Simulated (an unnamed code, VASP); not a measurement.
## Two plane-wave programs on PtF2

```
Pt F
1.0
     3.92932    0.00000    0.00000
     0.00000    3.92932    0.00000
     0.00000    0.00000    2.65574
Pt F
1 2
Cartesian
  0.0000 0.0000 1.3279
  1.9647 0.0000 0.0000
  0.0000 1.9647 0.0000
```

Alike in both runs: functional PBE; k mesh 4 × 4 × 4; occupations gaussian, width 0.15 eV; no spin polarisation.

The unnamed code relaxed the structure, and its values are those at the end. VASP's run is a single point on that final structure, the one shown.

```csv
,VASP,unnamed code
version,VASP 6.6.1,unnamed code
potentials or method,"VASP PAW PBE potentials, release 64 (Pt, F)","scalar-relativistic, plane waves, PAW"
plane-wave cutoff (eV),600,420
valence electrons in the cell,24,32
```

|  | VASP | unnamed code | unnamed code less VASP |
| --- | --- | --- | --- |
| gap on the k mesh at the Fermi level (eV) | none | none | - |
| pressure (GPa) | 0.0 | 0.4 | +0.42 |

A gap of «none» marks a metal or a gap that the smearing closes. The functional is the same, so the differences come from potentials, cutoffs and numerics. VASP's potentials hold 24 valence electrons a cell and the unnamed code's 32, so a difference there can come from the potentials and not from the codes.

The k mesh is coarse, so the values compare programs but aren't converged. Spin-orbit coupling is off throughout.

How long it took:

|  | unnamed code | VASP |
| --- | --- | --- |
| wall time | 16 s | not given |
| run on | 1 thread | 1 core |
| processor | Intel Xeon Platinum 8259CL (Skylake/Cascade Lake) | Intel Xeon Platinum 8375C (Ice Lake) |
| launch command | `dft run input.yaml --threads 1 --pin off --max-ram 2560MiB --backend cpu --events-out ev --progress --plain --runs-dir out` | `mpirun -np 1 vasp_std > vasp.out` |

Each time is that of a single run on a host shared with other jobs, which can slow it. The unnamed code's time covers its whole relaxation, of 13 steps. The unnamed code was a development build.
